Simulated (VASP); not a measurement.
Write the native input for VASP 6.6.1 that does the following.

| Property | Result |
| --- | --- |
| Task | single point |
| Functional | PBE |
| Potentials or basis | VASP PAW PBE potentials, release 64 (Mn_pv, Ni, B) |
| Cutoff | 520 eV |
| k mesh | 12 × 12 × 8 |
| Occupations | gaussian, width 0.1 eV |
| Spin | collinear spin, ferromagnetic start |
| Starting moments | [4.3, 0.0, 0.0, 0.0, 0.0] μB |
| Dipole correction | no |
| Further INCAR settings | ALGO = Normal; EDIFF = 1e-06; NBANDS = 28 |

The structure of MnNiB3 lies in POSCAR:

```
MnNiB3
1.0
    3.8244773209      0.0000000000      0.0000000000
   -1.9122386605      3.3120945161      0.0000000000
    0.0000000000      0.0000000000      4.8195343118
Mn Ni B
1 1 3
Direct
    0.0000000000      0.0000000000      0.0000000000
    0.0000000000      0.0000000000      0.5000000000
    0.5000000000      0.0000000000      0.5000000000
    0.0000000000      0.5000000000      0.5000000000
    0.5000000000      0.5000000000      0.5000000000
```

The cell was generated, and may not be a known phase.

The input as run:

INCAR

```
  ALGO = Normal
  EDIFF = 1E-6
  ENCUT = 520
  GGA = PE
  ISIF = 2
  ISMEAR = 0
  ISPIN = 2
  LASPH = True
  LCHARG = False
  LMAXMIX = 4
  LORBIT = 11
  LREAL = False
  LWAVE = False
  MAGMOM = 4.3 0 0 0 0
  NBANDS = 28
  NELM = 150
  PREC = Accurate
  SIGMA = 0.1
```

KPOINTS

```
k-points
0
Gamma
  12 12 8
```

Potentials or basis: VASP PAW PBE potentials, release 64 (Mn_pv, Ni, B).

The run is started by

```console
$ cat potpaw_PBE.64/Mn_pv/POTCAR potpaw_PBE.64/Ni/POTCAR potpaw_PBE.64/B/POTCAR > POTCAR
$ mpirun -np 1 vasp_std > vasp.out
```

It gave:

| Property | Result |
| --- | --- |
| Pressure | -0.1 GPa |
| Net moment | 4.22 μB per cell |
| Site moments | Mn +4.09; Ni -0.00; B -0.01 μB |
| Valence electrons inside the program's atomic spheres | Mn 11.34; Ni 10.32; B 1.80 |

It took 2.7 min on 1 thread of AMD EPYC 9R45 96-Core Processor (Zen 5), on a shared host, peak memory 0.35 GiB.
